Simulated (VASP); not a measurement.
# Ni (P6_3/mmc) in VASP: a series of runs

Ni is run at these levels: LDA; tasks: single point, relaxation of cell and atoms.

Program: VASP 6.6.1. These are calculated values, not measurements. Logs are shortened: lines on timing, memory, paths and dates and some standing lists are left out, and cuts for length are marked.

## 1. The cell of the first run

The structure is hexagonal, space group P6_3/mmc (No. 194). The conventional cell has a = 2.421 Å, b = 2.421 Å, c = 3.970 Å, α = 90.00°, β = 90.00°, γ = 120.00°. Ni (site symmetry -6m2) has 12 Ni at 2.42 to 2.43 Å within 3.2 Å.

This isn't the form of Ni at room conditions, which is fcc.

## 2. Single point, LDA, collinear spin, ferromagnetic start

The input, INCAR:

```
PREC = Accurate
ENCUT = 520
EDIFF = 1E-6
ISMEAR = -1
SIGMA = 0.1
LREAL = F
LASPH = T
NELM = 150
ALGO = Normal
ISIF = 2
LWAVE = F
LCHARG = F
ISPIN = 2
MAGMOM = 1.5 1.5
LORBIT = 11
LMAXMIX = 4
NBANDS = 21
```

The input, KPOINTS:

```
Automatic mesh
0
Gamma
  13 13 7
```

The input, POSCAR:

```
Ni
1.0
    2.4211075069      0.0000000000      0.0000000000
   -1.2105537534      2.0967406062      0.0000000000
    0.0000000000      0.0000000000      3.9699766594
Ni
2
Direct
    0.3333333333      0.6666666667      0.2500000000
    0.6666666667      0.3333333333      0.7500000000
```

Potentials or basis: VASP PAW LDA potentials, release 64 (Ni).

Command:

```bash
$ cat potpaw_LDA.64/Ni/POTCAR > POTCAR
$ mpirun -np 1 vasp_std > vasp.out
```

OUTCAR:

```text
PREC = Accurate
   ENCUT = 520
   EDIFF = 1E-6
   ISMEAR = -1
   LREAL = F
   LASPH = T
   NELM = 150
   ISIF = 2
   ISPIN = 2
   LORBIT = 11

 ion  position               nearest neighbor table
   1  0.333  0.667  0.250-   2 2.43   2 2.43   2 2.43   2 2.43   2 2.43   2 2.43
   2  0.667  0.333  0.750-   1 2.43   1 2.43   1 2.43   1 2.43   1 2.43   1 2.43

  LATTYP: Found a hexagonal cell.
 ALAT       =     2.4211075069
 C/A-ratio  =     1.6397358019

  Lattice vectors:

 A1 = (   2.4211075069,   0.0000000000,   0.0000000000)
 A2 = (  -1.2105537534,   2.0967406062,   0.0000000000)
 A3 = (   0.0000000000,   0.0000000000,   3.9699766594)

Analysis of symmetry for initial positions (statically):
=====================================================================
 Subroutine PRICEL returns:
 Original cell was already a primitive cell.

 Routine SETGRP: Setting up the symmetry group for a
 hexagonal supercell.

 Subroutine GETGRP returns: Found 24 space group operations
 (whereof 12 operations were pure point group operations)
 out of a pool of 24 trial point group operations.

The static configuration has the point symmetry D_3d.
 The point group associated with its full space group is D_6h.

Analysis of symmetry for dynamics (positions and initial velocities):
=====================================================================
 Subroutine PRICEL returns:
 Original cell was already a primitive cell.

 Routine SETGRP: Setting up the symmetry group for a
 hexagonal supercell.

 Subroutine GETGRP returns: Found 24 space group operations
 (whereof 12 operations were pure point group operations)
 out of a pool of 24 trial point group operations.

The dynamic configuration has the point symmetry D_3d.
 The point group associated with its full space group is D_6h.

Analysis of structural, dynamic, and magnetic symmetry:
=====================================================================
 Subroutine PRICEL returns:
 Original cell was already a primitive cell.

 Routine SETGRP: Setting up the symmetry group for a
 hexagonal supercell.

 Subroutine GETGRP returns: Found 24 space group operations
 (whereof 12 operations were pure point group operations)
 out of a pool of 24 trial point group operations.

The overall configuration has the point symmetry D_3d.
 The point group associated with its full space group is D_6h.

 Subroutine INISYM returns: Found 24 space group operations
 (whereof 12 operations are pure point group operations),
 and found     1 'primitive' translations

----------------------------------------------------------------------------------------

                                     Primitive cell

  volume of cell :      20.1533

  direct lattice vectors                    reciprocal lattice vectors
     2.421107507  0.000000000  0.000000000     0.413034116  0.238465358  0.000000000
    -1.210553753  2.096740606  0.000000000     0.000000000  0.476930717  0.000000000
     0.000000000  0.000000000  3.969976659     0.000000000  0.000000000  0.251890650

  length of vectors
     2.421107507  2.421107507  3.969976659     0.476930717  0.476930717  0.251890650

  position of ions in fractional coordinates (direct lattice)
     0.333333333  0.666666667  0.250000000
     0.666666667  0.333333333  0.750000000

  ion indices of the primitive-cell ions
   primitive index   ion index
                 1           1
                 2           2

----------------------------------------------------------------------------------------

 KPOINTS: Automatic mesh

Automatic generation of k-mesh.
 Grid dimensions read from file:
 generate k-points for:   13   13    7

 Generating k-lattice:

  Cartesian coordinates                     Fractional coordinates (reciprocal lattice)
     0.031771855  0.018343489  0.000000000     0.076923077  0.000000000  0.000000000
     0.000000000  0.036686978  0.000000000     0.000000000  0.076923077  0.000000000
     0.000000000  0.000000000  0.035984379     0.000000000  0.000000000  0.142857143

  Length of vectors
     0.036686978  0.036686978  0.035984379

  Shift w.r.t. Gamma in fractional coordinates (k-lattice)
     0.000000000  0.000000000  0.000000000

 Subroutine IBZKPT returns following result:
 ===========================================

 Found     84 irreducible k-points:

 Following reciprocal coordinates:
            Coordinates               Weight
  0.000000  0.000000  0.000000      1.000000
  0.076923  0.000000  0.000000      6.000000
  0.153846  0.000000  0.000000      6.000000
  0.230769  0.000000  0.000000      6.000000
  0.307692  0.000000  0.000000      6.000000
  0.384615  0.000000  0.000000      6.000000
[... 16 lines left out ...]
  0.076923  0.000000  0.142857     12.000000
  0.153846  0.000000  0.142857     12.000000
 [... further k-points ...]
   k-points           NKPTS =     84   k-points in BZ     NKDIM =     84   number of bands    NBANDS=     21
   number of dos      NEDOS =    301   number of ions     NIONS =      2
   total plane-waves  NPLWV =   9720
   dimension x,y,z NGX =    18 NGY =   18 NGZ =   30
   dimension x,y,z NGXF=    36 NGYF=   36 NGZF=   60
   ions per type =               2
   NGX,Y,Z   is equivalent  to a cutoff of  12.36, 12.36, 12.56 a.u.
   NGXF,Y,Z  is equivalent  to a cutoff of  24.72, 24.72, 25.13 a.u.
 SYSTEM =  unknown system
   PREC   = accura    normal or accurate (medium, high low for compatibility)
   ISTART =      0    job   : 0-new  1-cont  2-samecut
   ICHARG =      2    charge: 1-file 2-atom 10-const
   ISPIN  =      2    spin polarized calculation?
   LNONCOLLINEAR =      F non collinear calculations
   LSORBIT =      F    spin-orbit coupling
   LASPH  =      T    aspherical Exc in radial PAW
   ENCUT  =  520.0 eV  38.22 Ry    6.18 a.u.   4.50  4.50  7.38*2*pi/ulx,y,z
   NELM   =    150;   NELMIN=  2; NELMDL= -5     # of ELM steps
   EDIFF  = 0.1E-05   stopping-criterion for ELM
   LREAL  =      F    real-space projection
   EDIFFG = 0.1E-04   stopping-criterion for IOM
   NSW    =      0    number of steps for IOM
   IBRION =     -1    ionic relax: 0-MD 1-quasi-New 2-CG
   NFREE  =      0    steps in history (QN), initial steepest desc. (CG)
   ISIF   =      2    stress and relaxation
   ISYM   =      2    0-nonsym 1-usesym 2-fastsym
   POTIM  = 0.5000    time-step for ionic-motion
   TEBEG  =    0.0;   TEEND  =   0.0 temperature during run
   PSTRESS=    0.0 pullay stress
   NELECT =      20.0000    total number of electrons
   NUPDOWN=      -1.0000    fix difference up-down
   EMIN   =  10.00;   EMAX   =-10.00  energy-range for DOS
   EFERMI =   0.00;   METHOD = LEGACY
   ISMEAR =    -1;   SIGMA  =   0.10  broadening in eV -4-tet -1-fermi 0-gaus
   EFERMI_NEDOS =   21; number of points for ismear=-14 and -15
   IALGO  =     38    algorithm
   IMIX   =      4    mixing-type and parameters
     AMIX     =   0.40;   BMIX     =  1.00
     AMIX_MAG =   1.60;   BMIX_MAG =  1.00
  volume/ion in A,a.u.               =      10.08        68.00
  Fermi-wavevector in a.u.,A,eV,Ry     =   1.632936  3.085802 36.279677  2.666481
  Thomas-Fermi vector in A             =   2.724824
   LORBIT       =     11    0 simple, 1 ext, 2 COOP (PROOUT), +10 PAW based schemes
   GGA     = CA    functional components
   LHFCALC =     F    Hartree Fock is set to
   AEXX    =    0.0000 exact exchange contribution
   IVDW    =     0    specifies the selected vdW correction
   LEPSILON=     F    determine dielectric tensor
   LRPA    =     F    only Hartree local field effects (RPA)
 spin polarized calculation
  energy-cutoff  :      520.00
  volume of cell :       20.15
 maximum number of plane-waves:       561
 NGX is ok and might be reduce to    18

 number of electron      19.9999972 magnetization       1.1380922

 Free energy of the ion-electron system (eV)
  ---------------------------------------------------
  ext. energy  EPLUGINS =         0.00000000
  ---------------------------------------------------
  free energy    TOTEN  =       -13.17222822 eV

  energy without entropy =      -13.05139617  energy(sigma->0) =      -13.11181220

 E-fermi :  10.1814     XC(G=0): -14.0717

 val. band max:       10.1781171401   @ k =   0.3077   0.3077   0.4286
 cond. band min:      10.1823606469   @ k =   0.3846   0.2308   0.4286
 fundamental gap:      0.0042435069
 Fermi energy:        10.1813810395

 spin component 1

 k-point     1 :       0.0000    0.0000    0.0000
  band No.  band energies     occupation
      1       0.6358      1.00000
      2       4.9563      1.00000
      3       7.6340      1.00000
      4       7.7385      1.00000
      5       7.7385      1.00000
      6       8.0438      1.00000
[... 13 lines left out ...]
     20      37.4377      0.00000
     21      42.3245      0.00000

 k-point     2 :       0.0769    0.0000    0.0000
  band No.  band energies     occupation
      1       0.8540      1.00000
      2       5.0931      1.00000
      3       7.4887      1.00000
      4       7.8386      1.00000
      5       7.8537      1.00000
      6       7.9948      1.00000
[... 13 lines left out ...]
     20      39.6854      0.00000
     21      40.4164      0.00000

 k-point     3 :       0.1538    0.0000    0.0000
  band No.  band energies     occupation
      1       1.4912      1.00000
      2       5.4479      1.00000
      3       7.2427      1.00000
      4       7.5527      1.00000
      5       7.8164      1.00000
      6       8.1197      1.00000
[... 13 lines left out ...]
     20      40.0257      0.00000
     21      40.8503      0.00000
[... 457 lines left out ...]
 k-point    23 :       0.0769    0.0000    0.1429
  band No.  band energies     occupation
      1       1.0616      1.00000
      2       5.0148      1.00000
      3       7.4845      1.00000
      4       7.7389      1.00000
      5       7.7880      1.00000
      6       7.8598      1.00000
[... 13 lines left out ...]
     20      39.5886      0.00000
     21      40.9940      0.00000

 k-point    24 :       0.1538    0.0000    0.1429
  band No.  band energies     occupation
      1       1.6901      1.00000
      2       5.4010      1.00000
      3       7.2640      1.00000
      4       7.3085      1.00000
      5       7.7420      1.00000
      6       8.0158      1.00000
[... 13 lines left out ...]
     20      39.1884      0.00000
     21      40.2803      0.00000

 [... further k-points ...]

 spin component 2

 k-point     1 :       0.0000    0.0000    0.0000
  band No.  band energies     occupation
      1       0.6834      1.00000
      2       5.2977      1.00000
      3       8.1875      1.00000
      4       8.2832      1.00000
      5       8.2832      1.00000
      6       8.6039      1.00000
[... 13 lines left out ...]
     20      37.5735      0.00000
     21      42.4554      0.00000

 k-point     2 :       0.0769    0.0000    0.0000
  band No.  band energies     occupation
      1       0.9020      1.00000
      2       5.4405      1.00000
      3       8.0265      1.00000
      4       8.3864      1.00000
      5       8.4097      1.00000
      6       8.5510      1.00000
[... 13 lines left out ...]
     20      39.8169      0.00000
     21      40.5231      0.00000

 k-point     3 :       0.1538    0.0000    0.0000
  band No.  band energies     occupation
      1       1.5409      1.00000
      2       5.8139      1.00000
      3       7.7595      1.00000
      4       7.9260      1.00000
      5       8.3607      1.00000
      6       8.6812      1.00000
[... 13 lines left out ...]
     20      40.1423      0.00000
     21      40.9592      0.00000
[... 457 lines left out ...]
 k-point    23 :       0.0769    0.0000    0.1429
  band No.  band energies     occupation
      1       1.1099      1.00000
      2       5.3259      1.00000
      3       8.0220      1.00000
      4       8.2860      1.00000
      5       8.3334      1.00000
      6       8.3353      1.00000
[... 13 lines left out ...]
     20      39.7050      0.00000
     21      41.0944      0.00000

 k-point    24 :       0.1538    0.0000    0.1429
  band No.  band energies     occupation
      1       1.7406      1.00000
      2       5.7312      1.00000
      3       7.6820      1.00000
      4       7.7847      1.00000
      5       8.2869      1.00000
      6       8.5667      1.00000
[... 13 lines left out ...]
     20      39.3056      0.00000
     21      40.3571      0.00000

 [... further k-points ...]
[... 5 lines left out ...]
  --------------------------------------------------------------------------------------
  -------------------------------------------------------------------------------------
  Total       -0.0127991     -0.0127991     -0.0278049     -0.0000000     -0.0000000      0.0000000
  in kB       -1.0175169     -1.0175169     -2.2104752     -0.0000000     -0.0000000      0.0000000
  external PRESSURE =      -1.4151697 kB  Pullay stress =       0.0000000 kB

 VOLUME and BASIS-vectors are now :
 -----------------------------------------------------------------------------
  energy-cutoff  :      520.00
  volume of cell :       20.15
      direct lattice vectors                 reciprocal lattice vectors
     2.421107507  0.000000000  0.000000000     0.413034116  0.238465358  0.000000000
    -1.210553753  2.096740606  0.000000000     0.000000000  0.476930717  0.000000000
     0.000000000  0.000000000  3.969976659     0.000000000  0.000000000  0.251890650

 POSITION                                       TOTAL-FORCE (eV/Angst)
 -----------------------------------------------------------------------------------
     -0.00000      1.39783      0.99249        -0.000000     -0.000000      0.000000
      1.21055      0.69891      2.97748         0.000000      0.000000      0.000000
 -----------------------------------------------------------------------------------
    total drift:                               -0.000000     -0.000000     -0.000000

  FREE ENERGIE OF THE ION-ELECTRON SYSTEM (eV)
  ---------------------------------------------------
  free  energy   TOTEN  =       -13.1722282210 eV

  energy  without entropy=      -13.0513961720  energy(sigma->0) =      -13.11181220

 total charge

# of ion       s       p       d       tot
------------------------------------------
    1        0.532   0.567   8.369   9.468
    2        0.532   0.567   8.369   9.468
--------------------------------------------------
tot          1.064   1.134  16.737  18.935

 magnetization (x)

# of ion       s       p       d       tot
------------------------------------------
    1       -0.004  -0.018   0.590   0.569
    2       -0.004  -0.018   0.590   0.569
--------------------------------------------------
tot         -0.008  -0.035   1.180   1.138
```

It took 44 s on 1 thread of Intel Xeon 8481C, shared host; peak memory 0.16 GiB.

What came out:

| Item | Value |
| --- | --- |
| Free energy | -13.1722 eV |
| Pressure | -0.1 GPa |
| Net moment | 1.14 μB per cell |
| Site moments | Ni +0.57 μB |
| Valence electrons inside the program's atomic spheres | Ni 9.47 |

Levels at points of the mesh, in eV from the Fermi level:
Spin up:
| k point | band 7 | band 8 | band 9 | band 10 | band 11 | band 12 | band 13 | band 14 | band 15 | band 16 |
| --- | --- | --- | --- | --- | --- | --- | --- | --- | --- | --- |
| (0.00, 0.00, 0.00) | -2.14 | -1.68 | -1.68 | -0.61 | -0.61 | -0.46 | 6.23 | 23.35 | 25.74 | 25.74 |
Spin down:
```
           k point  band 5  band 6  band 7  band 8  band 9  band 10  band 11  band 12  band 13  band 14
(0.00, 0.00, 0.00)   -1.90   -1.58   -1.58   -1.12   -1.12    -0.42    -0.01    -0.01     6.59    23.34
```

## 3. Relaxation of cell and atoms, LDA, collinear spin, ferromagnetic start

This run uses another cell than the first one, of 10.57 Å³/atom.

The input, INCAR:

```
PREC     = Accurate       # precision mode
ENCUT    = 600            # plane-wave cutoff, eV
EDIFF    = 1E-6           # SCF threshold, eV
ISMEAR   = -1             # smearing method
SIGMA    = 0.1            # smearing width, eV
LREAL    = F              # projectors in reciprocal space
LASPH    = T              # aspherical terms in the spheres
NELM     = 150            # most SCF steps
ALGO     = Normal         # electronic algorithm
ISIF     = 3              # what is computed and relaxed
LWAVE    = F              # write WAVECAR
LCHARG   = F              # write CHGCAR
ISPIN    = 2              # spin polarisation
MAGMOM   = 1.5 1.5        # initial moments
LORBIT   = 11             # projections on sites
LMAXMIX  = 4              # l up to which the mixer works
GGA      = CA             # functional
IBRION   = 2              # ionic algorithm
NSW      = 80             # ionic steps
EDIFFG   = -0.01          # ionic threshold
```

The input, KPOINTS:

```
regular mesh
0
Gamma
  13 13 7
```

The input, POSCAR:

```
Ni
1.0
    2.4480200000      0.0000000000      0.0000000000
   -1.2240100000      2.1200500000      0.0000000000
    0.0000000000      0.0000000000      4.0728100000
Ni
2
Direct
    0.3333333333      0.6666666667      0.2500000000
    0.6666666667      0.3333333333      0.7500000000
```

Potentials or basis: VASP PAW LDA potentials, release 64 (Ni).

Command:

```bash
$ cat potpaw_LDA.64/Ni/POTCAR > POTCAR
$ mpirun -np 1 vasp_std > vasp.out
```

It took 4.8 min on 1 thread of Intel Xeon 8481C, shared host; peak memory 0.18 GiB.

It converged, with:

```yaml
Free_energy: -13.1726 eV
Relaxed_volume: 10.07 Å³/atom
Relaxed_cell: a = 2.421 Å, b = 2.421 Å, c = 3.968 Å, α = 90.00°, β = 90.00°, γ = 120.00°
Space_group_after_relaxing_to_0.1_Å: P6_3/mmc (No. 194)
Energy_gained_by_relaxing: 18.7 meV/atom
Ionic_steps: 12
Pressure_after_relaxing: 0.0 GPa
Net_moment: 1.14 μB per cell
Site_moments: Ni +0.57 μB
Valence_electrons_inside_the_program's_atomic_spheres: Ni 9.47
```

The path:
| step | energy change (eV) | largest force (eV/Å) | pressure (GPa) | volume (Å³) |
| --- | --- | --- | --- | --- |
| 1 | 0.0000 | 0.0000 | -10.69 | 21.14 |
| 2 | 0.0132 | 0.0000 | 15.80 | 19.05 |
| 3 | -0.0364 | 0.0000 | 0.14 | 20.13 |
| 4 | -0.0364 | 0.0000 | 0.31 | 20.11 |
| 5 | -0.0374 | 0.0000 | 0.14 | 20.12 |
| 6 | -0.0374 | 0.0000 | 0.16 | 20.12 |
| 7 | -0.0374 | 0.0000 | 0.17 | 20.12 |
| 8 | -0.0374 | 0.0000 | 0.14 | 20.12 |
| 9 | -0.0374 | 0.0000 | 0.11 | 20.12 |
| 10 | -0.0374 | 0.0000 | 0.28 | 20.12 |
| 11 | -0.0374 | 0.0000 | -0.48 | 20.17 |
| 12 | -0.0374 | 0.0000 | -0.03 | 20.14 |

Final structure:
```
Ni
1.0
     2.42074    0.00000    0.00000
    -1.21037    2.09642    0.00000
     0.00000    0.00000    3.96786
Ni
2
Direct
  0.33333 0.66667 0.25000
  0.66667 0.33333 0.75000
```

Levels at points of the mesh, in eV from the Fermi level:
Spin up:
```csv
k point,band 7,band 8,band 9,band 10,band 11,band 12,band 13,band 14,band 15,band 16
"(0.00, 0.00, 0.00)",-2.14,-1.69,-1.69,-0.61,-0.61,-0.46,6.24,23.35,25.75,25.75
```
Spin down:
| k point | band 6 | band 7 | band 8 | band 9 | band 10 | band 11 | band 12 | band 13 |
| --- | --- | --- | --- | --- | --- | --- | --- | --- |
| (0.00, 0.00, 0.00) | -1.58 | -1.58 | -1.12 | -1.12 | -0.42 | -0.01 | -0.01 | 6.60 |
